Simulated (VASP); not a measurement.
# Ru (Im-3m) in VASP: notebook, part 2 of 2

VASP 6.6.1. Earlier steps stand in the parts before.

### 5 Single point, PBEsol

File INCAR:

```
PREC = Accurate
ENCUT = 500
EDIFF = 1E-6
ISMEAR = 0
SIGMA = 0.1
LREAL = False
LASPH = True
NELM = 120
ALGO = Normal
ISIF = 2
LWAVE = False
LCHARG = True
GGA = PS
LELF = True
LVHAR = True
NBANDS = 13
GGA_COMPAT = False
```

File KPOINTS:

```
Automatic mesh
0
Gamma
  8 8 8
```

File POSCAR:

```
Ru
1.0
   -1.4909806600      1.4909806600      1.4909806600
    1.4909806600     -1.4909806600      1.4909806600
    1.4909806600      1.4909806600     -1.4909806600
Ru
1
Direct
    0.0000000000      0.0000000000      0.0000000000
```

Potentials or basis: VASP PAW PBE potentials, release 64 (Ru_pv).

Started as:

```
cat potpaw_PBE.64/Ru_pv/POTCAR > POTCAR
mpirun -np 1 vasp_std > vasp.out
```

OUTCAR:

```text
PREC = Accurate
   ENCUT = 500
   EDIFF = 1E-6
   ISMEAR = 0
   LREAL = False
   LASPH = True
   NELM = 120
   ISIF = 2
   GGA = PS

 ion  position               nearest neighbor table
   1  0.000  0.000  0.000-

  LATTYP: Found a body centered cubic cell.
 ALAT       =     2.9819613200

  Lattice vectors:

 A1 = (  -1.4909806600,   1.4909806600,   1.4909806600)
 A2 = (   1.4909806600,  -1.4909806600,   1.4909806600)
 A3 = (   1.4909806600,   1.4909806600,  -1.4909806600)

Analysis of symmetry for initial positions (statically):
=====================================================================
 Subroutine PRICEL returns:
 Original cell was already a primitive cell.

 Routine SETGRP: Setting up the symmetry group for a
 body centered cubic supercell.

 Subroutine GETGRP returns: Found 48 space group operations
 (whereof 48 operations were pure point group operations)
 out of a pool of 48 trial point group operations.

The static configuration has the point symmetry O_h .

[... 166 lines left out ...]
  band No.  band energies     occupation
      1     -29.2212      2.00000
      2     -29.2212      2.00000
      3     -29.2212      2.00000
      4       4.9249      2.00000
      5      10.2729      2.00000
      6      10.2729      2.00000
      7      10.2729      2.00000
      8      13.2022      1.97432
      9      13.2022      1.97432
     10      23.6393      0.00000
     11      30.4468      0.00000
     12      30.4468      0.00000
     13      30.4468      0.00000
[... 354 lines left out ...]
  band No.  band energies     occupation
      1     -30.0979      2.00000
      2     -29.7703      2.00000
      3     -29.6587      2.00000
      4       8.0449      2.00000
      5       8.6343      2.00000
      6      11.1139      2.00000
      7      11.9723      2.00000
      8      14.3526      0.00000
      9      17.4475      0.00000
     10      23.6380      0.00000
     11      27.3142      0.00000
     12      29.6684      0.00000
     13      31.2168      0.00000

 [... further k-points ...]

------------------------ aborting loop because EDIFF is reached ----------------------------------------

  FORCE on cell =-STRESS in cart. coord.  units (eV):
  Direction    XX          YY          ZZ          XY          YZ          ZX
  --------------------------------------------------------------------------------------
  -------------------------------------------------------------------------------------
  Total        0.9906626      0.9906626      0.9906626     -0.0000000      0.0000000     -0.0000000
  in kB      119.7182374    119.7182374    119.7182374     -0.0000000      0.0000000     -0.0000000
  external PRESSURE =     119.7182374 kB  Pullay stress =       0.0000000 kB

 VOLUME and BASIS-vectors are now :
 -----------------------------------------------------------------------------
  energy-cutoff  :      500.00
  volume of cell :       13.26
      direct lattice vectors                 reciprocal lattice vectors
    -1.490980660  1.490980660  1.490980660     0.000000000  0.335349756  0.335349756
     1.490980660 -1.490980660  1.490980660     0.335349756  0.000000000  0.335349756
     1.490980660  1.490980660 -1.490980660     0.335349756  0.335349756  0.000000000

 POSITION                                       TOTAL-FORCE (eV/Angst)
 -----------------------------------------------------------------------------------
      0.00000      0.00000      0.00000         0.000000      0.000000     -0.000000
 -----------------------------------------------------------------------------------
    total drift:                                0.000000     -0.000000      0.000000

  FREE ENERGIE OF THE ION-ELECTRON SYSTEM (eV)
  ---------------------------------------------------
  free  energy   TOTEN  =        -9.5211806264 eV

  energy  without entropy=       -9.5128104044  energy(sigma->0) =       -9.51699552
```

OSZICAR:

```text
N       E                     dE             d eps       ncg     rms          rms(c)
DAV:   1     0.104515916562E+03    0.10452E+03   -0.79749E+03   754   0.111E+03
DAV:   2    -0.900733277071E+01   -0.11352E+03   -0.10890E+03   799   0.324E+02
DAV:   3    -0.102033426603E+02   -0.11960E+01   -0.11895E+01   839   0.366E+01
DAV:   4    -0.102068362469E+02   -0.34936E-02   -0.34935E-02   839   0.212E+00
DAV:   5    -0.102068585945E+02   -0.22348E-04   -0.22349E-04   844   0.152E-01    0.153E+01
DAV:   6    -0.957667968918E+01    0.63018E+00   -0.10577E+00   769   0.131E+01    0.478E+00
DAV:   7    -0.952622820039E+01    0.50451E-01   -0.81479E-02   814   0.348E+00    0.129E+00
DAV:   8    -0.952142915560E+01    0.47990E-02   -0.52777E-03   774   0.991E-01    0.250E-01
DAV:   9    -0.952117421549E+01    0.25494E-03   -0.84642E-05   824   0.126E-01    0.222E-02
DAV:  10    -0.952118043954E+01   -0.62240E-05   -0.31299E-06   794   0.230E-02    0.287E-03
DAV:  11    -0.952118062644E+01   -0.18690E-06   -0.39666E-07   427   0.861E-03
   1 F= -.95211806E+01 E0= -.95169955E+01  d E =-.837022E-02
```

stdout:

```text
POSCAR found type information on POSCAR Ru
 POSCAR found :  1 types and       1 ions
 scaLAPACK will be used
 -----------------------------------------------------------------------------
|                                                                             |
|                                                                             |
|     You enforced a specific xc type in the INCAR file but a different       |
|     I HOPE YOU KNOW WHAT YOU ARE DOING!                                     |
|                                                                             |
 -----------------------------------------------------------------------------

 LDA part: xc-table for (Slater+PW92), standard interpolation
 POSCAR, INCAR and KPOINTS ok, starting setup
 FFT: planning ... GRIDC
 FFT: planning ... GRID_SOFT
 FFT: planning ... GRID
 WAVECAR not read
 entering main loop
```

It took 5.8 s on 1 thread of Intel Xeon 8481C, shared host; peak memory 0.12 GiB.

What came out:

```yaml
Free_energy: -9.5212 eV
Pressure: 12.0 GPa
Band_gap_on_the_k_mesh: zero (bands 7 and 8 overlap by 3.44 eV)
```

Caveat: the k points lie up to 0.37 Å⁻¹ apart, too coarse for converged energies and pressures of a metal; the PAW data sets were made with another functional, which shifts forces and pressure a little.

### 6 Overview

| task | cell | k mesh | gap on the mesh (eV) | pressure (GPa) |
| --- | --- | --- | --- | --- |
| relaxation of cell and atoms | relaxed from a = 2.582 Å, angles 109.5°, 1 atom | 10 × 10 × 10 | none | -0.5 |
| single point | a = 2.614 Å, angles 109.5°, 1 atom | 20 × 20 × 20 | none | 0.0 |
| relaxation of cell and atoms | relaxed from a = 2.614 Å, angles 109.5°, 1 atom | 20 × 20 × 20 | none | 0.0 |
| single point | a = 2.582 Å, angles 109.5°, 1 atom | 8 × 8 × 8 | none | 12.0 |

Alike in all rows: level PBEsol; potentials or basis VASP PAW PBE potentials, release 64 (Ru_pv); no spin polarisation; cutoff (eV) 500; smearing gaussian 0.1 eV.

Caveats: some runs use coarse meshes; the PAW data sets were made with another functional, which shifts forces and pressure a little.

Absolute energies hang on the potentials; compare differences alone.
